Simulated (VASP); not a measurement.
Si6O11 (a cell with a defect): single point with PBE

The system is Si6O11 (a cell with a defect).

```
Si O
1.0
    -2.51033    4.34801    0.00000
     0.00000    0.00000    5.50927
     7.53098    4.34801    0.00000
Si O
6 11
Direct
  0.76175 0.33333 0.23825
  0.26175 0.33333 0.73825
  0.97650 0.66667 0.50000
  0.47650 0.66667 0.00000
  0.26175 0.00000 0.26175
  0.76175 0.00000 0.76175
  0.04865 0.20557 0.20723
  0.54865 0.20557 0.70723
  0.78651 0.53891 0.37206
  0.28651 0.53891 0.87206
  0.66483 0.87224 0.92071
  0.28651 0.79443 0.12794
  0.78651 0.79443 0.62794
  0.66483 0.46109 0.07929
  0.16483 0.46109 0.57929
  0.28068 0.85207 0.43081
  0.04865 0.12776 0.79277
```

This cell differs from its parent crystal: atoms taken out, atom 16 moved 0.875 of the way to it and +0.500 Å across, host rigid.

```yaml
Program: VASP 6.6.1
Task: single point
Functional: PBE
Potentials_or_basis: VASP PAW PBE potentials, release 64 (Si, O)
Cutoff: 520 eV
k_mesh: 4 × 4 × 2
Occupations: gaussian, width 0.05 eV
Spin: no spin polarisation
Dipole_correction: no
Charge: 2
Further_INCAR_settings: LREAL = Auto; ALGO = Normal; EDIFF = 1e-06; NBANDS = 59; NELECT = 88.0
```

```yaml
Largest_force: 3.085 eV/Å
```

Forces in eV/Å, atoms in the order of the input:
```
Si  -1.124  0.432  2.608
Si   0.072  0.032  0.115
Si   0.115  2.660  0.325
Si  -1.310 -1.161  0.456
Si   1.059 -0.168 -2.583
Si   0.045  0.091  0.126
O    0.481  0.434 -0.823
O   -0.084  0.082 -0.077
O   -0.435 -0.642 -0.361
O    0.302  0.259  0.102
O    0.538  0.153 -0.333
O    0.520  0.468  1.123
O   -1.147 -0.032  0.031
O    0.769  0.792 -1.336
O   -0.231 -0.461 -0.016
O    0.433 -2.995  0.599
O   -0.002  0.054  0.044
```

Levels at points of the mesh, in eV from the Fermi level:
```csv
k point,band 41,band 42,band 43,band 44,band 45,band 46,band 47,band 48
"(0.00, 0.00, 0.00)",-0.68,-0.48,-0.40,-0.11,-0.02,4.74,5.33,6.69
"(0.50, 0.00, 0.00)",-0.67,-0.48,-0.07,-0.04,0.66,3.41,6.33,6.52
"(0.00, 0.50, 0.00)",-0.72,-0.36,-0.19,-0.03,0.06,4.25,5.93,6.99
"(0.50, 0.50, 0.00)",-0.59,-0.55,-0.45,-0.43,0.50,3.70,5.79,6.99
"(0.00, 0.00, 0.50)",-0.63,-0.50,-0.28,-0.19,-0.04,4.73,5.35,6.45
"(0.50, 0.00, 0.50)",-0.67,-0.46,-0.05,-0.04,0.66,3.43,6.22,6.48
"(0.00, 0.50, 0.50)",-0.56,-0.31,-0.24,-0.04,0.01,4.28,5.98,7.03
"(0.50, 0.50, 0.50)",-0.61,-0.56,-0.34,-0.31,0.47,3.70,5.82,6.92
```

Run time: 19 min on 1 thread of Intel Xeon 8259CL, with other jobs on the host, peak memory 0.39 GiB.

Caveat: the k points lie up to 0.36 Å⁻¹ apart; the cell carries a net charge on a neutralising background, which shifts energy and pressure; the cell differs from its parent crystal (atoms taken out, atom 16 moved 0.875 of the way to it and +0.500 Å across, host rigid); the cell is charged against a uniform background, so pressure and absolute levels hang on convention.
